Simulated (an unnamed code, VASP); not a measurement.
## SiNi in VASP and in the unnamed code

The input POSCAR:

```
SiNi
1.0
    3.1140303343      0.0000000000      0.0000000000
    0.0000000000      3.1140303343      0.0000000000
    0.0000000000      0.0000000000      4.6748234858
Si Ni
2 2
Direct
    0.5000000000      0.0000000000      0.8439952066
    0.0000000000      0.5000000000      0.1560047934
    0.5000000000      0.0000000000      0.3432993657
    0.0000000000      0.5000000000      0.6567006343
```

INCAR.step1

```
SYSTEM = SiNi
PREC = Accurate
ENCUT = 600
ISMEAR = 0
SIGMA = 0.1
LREAL = .False.
LASPH = .True.
NELM = 80
GGA = PE
ALGO = Normal
EDIFF = 1E-4
LWAVE = .True.
LCHARG = .False.
```

File INCAR.step2:

```
SYSTEM = SiNi
PREC = Accurate
ENCUT = 600
EDIFF = 1E-6
ISMEAR = 0
SIGMA = 0.1
LREAL = .False.
LASPH = .True.
NELM = 80
ALGO = Normal
ISIF = 3
LWAVE = .False.
LCHARG = .False.
METAGGA = R2SCAN
LMIXTAU = .True.
IBRION = 2
NSW = 100
EDIFFG = -0.01
ISTART = 1
```

KPOINTS

```
regular mesh
0
Gamma
  14 14 10
  0 0 0
```

Input for the unnamed code:

```yaml
crystal:
  lattice:
    - [3.1140303343, 0.0, 0.0]
    - [0.0, 3.1140303343, 0.0]
    - [0.0, 0.0, 4.6748234858]
  atoms:
    - { symbol: Si, position: [0.5, 0.0, 0.8439952066] }
    - { symbol: Si, position: [0.0, 0.5, 0.1560047934] }
    - { symbol: Ni, position: [0.5, 0.0, 0.3432993657] }
    - { symbol: Ni, position: [0.0, 0.5, 0.6567006343] }
basis:
  ecutwfc: 500
kpoints:
  mp_grid: { grid: [14, 14, 10] }
hamiltonian:
  xc: r2scan
scf:
  occupations: { method: gaussian, width: 0.1 }
output:
  forces: true
  stress: true
  eigenvalues: true
relax:
  adjacent_minimum: "off"
  f_tol: 0.01
  max_steps: 80
  cell: { stress_tol: 0.05 }
```

Alike in both runs: task relaxation of cell and atoms; functional r2SCAN; k mesh 14 × 14 × 10; occupations gaussian, width 0.1 eV; no spin polarisation.

|  | VASP | unnamed code |
| --- | --- | --- |
| version | VASP 6.6.1 | unnamed code |
| potentials or method | VASP PAW PBE potentials, release 64 (Si, Ni) | scalar-relativistic, plane waves, PAW |
| plane-wave cutoff (eV) | 600 | 500 |
| valence electrons in the cell | 28 | 44 |

The unnamed code gave:

```
gap on the k mesh at the Fermi level, each at its own relaxed structure (eV)  : none
relaxed volume (Å³/atom)                                                      : 11.36
relaxed length of the cell vector where the two differ most in proportion (Å) : 4.660
```

Q: What did VASP give for the same quantities?

A: gap on the k mesh at the Fermi level, each at its own relaxed structure (eV): none; relaxed volume (Å³/atom): 11.36; relaxed length of the cell vector where the two differ most in proportion (Å): 4.661.

VASP's potentials were made for PBE, not for r2SCAN. A gap of «none» marks a metal or a gap that the smearing closes. VASP's potentials hold 28 valence electrons a cell and the unnamed code's 44, so a difference there can come from the potentials and not from the codes.

Cost of the runs:

- unnamed code: 99 s of wall time on 1 thread of an Intel Xeon 6975P-C (Granite Rapids), started by `dft run input.yaml --threads 1 --pin off --max-ram 3072MiB --backend cpu --events-out ev --progress --plain --runs-dir out`.

Each run was timed once on a shared host, so it is rough. The unnamed code's time covers its whole relaxation, of 6 steps. The unnamed code was a development build.
